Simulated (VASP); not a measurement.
Crystal: Nb.

```
Nb
1.0
    -1.66395    1.66395    1.66395
     1.66395   -1.66395    1.66395
     1.66395    1.66395   -1.66395
Nb
1
Direct
  0.00000 0.00000 0.00000
```

Base run:

* Program: VASP 6.6.1
* Functional: PBE
* Potentials or basis: VASP PAW PBE potentials, release 64 (Nb_sv)
* Cutoff: 500 eV
* k mesh: 14 × 14 × 14
* Occupations: gaussian, width 0.1 eV
* Spin: no spin polarisation

Its results: band gap on the k mesh zero (an odd number of electrons rules out a gap without spin polarisation); pressure -2.7 GPa.

Q: The run is repeated on the same cell with these changes: k mesh from 14 × 14 × 14 to 12 × 12 × 12. What comes out?

A: Band gap on the k mesh zero (an odd number of electrons rules out a gap without spin polarisation); pressure -3.3 GPa.

Caveats: the cell stands under tension (at least some runs).

Of two timed runs behind this (PBE single point), the shorter took 11 s of wall time and the longer 33 s, on one MPI rank of Intel Xeon (Emerald Rapids). Launch command: `mpirun -np 1 vasp_std > vasp.out`. The hosts were shared with other jobs, which can slow a run.
